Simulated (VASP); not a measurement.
A run of VASP 6.6.1:

The input INCAR:

```
SYSTEM = TeP
ALGO = Normal ; EDIFF = 1E-6
ENCUT = 500 ; GGA = PE
GGA_COMPAT = .False. ; ISIF = 2
ISMEAR = 0 ; LASPH = .True.
LCHARG = .False. ; LREAL = .False.
LWAVE = .False. ; NBANDS = 19
NELM = 120 ; PREC = Accurate
SIGMA = 0.1
```

File KPOINTS:

```
k-points
0
Gamma
  4 4 4
  0 0 0
```

POSCAR

```
TeP
1.0
    0.0000000000      3.5286363919      3.5286363919
    3.5286363919      0.0000000000      3.5286363919
    3.5286363919      3.5286363919      0.0000000000
Te P
2 2
Direct
    0.5000000000      0.5000000000      0.5000000000
    0.7500000000      0.7500000000      0.7500000000
    0.0000000000      0.0000000000      0.0000000000
    0.2500000000      0.2500000000      0.2500000000
```

Potentials or basis: VASP PAW PBE potentials, release 64 (Te, P).

Command:

```sh
$ cat potpaw_PBE.64/Te/POTCAR potpaw_PBE.64/P/POTCAR > POTCAR
$ mpirun -np 1 vasp_std > vasp.out
```

Hardware: 1 thread of Intel Xeon 8481C (shared host).

Task: How long does it take, and how much memory?

Result: Run time: 22 s on 1 thread of Intel Xeon 8481C (shared host), peak memory 0.2 GiB. Counts: scf iterations 12, k points 8.
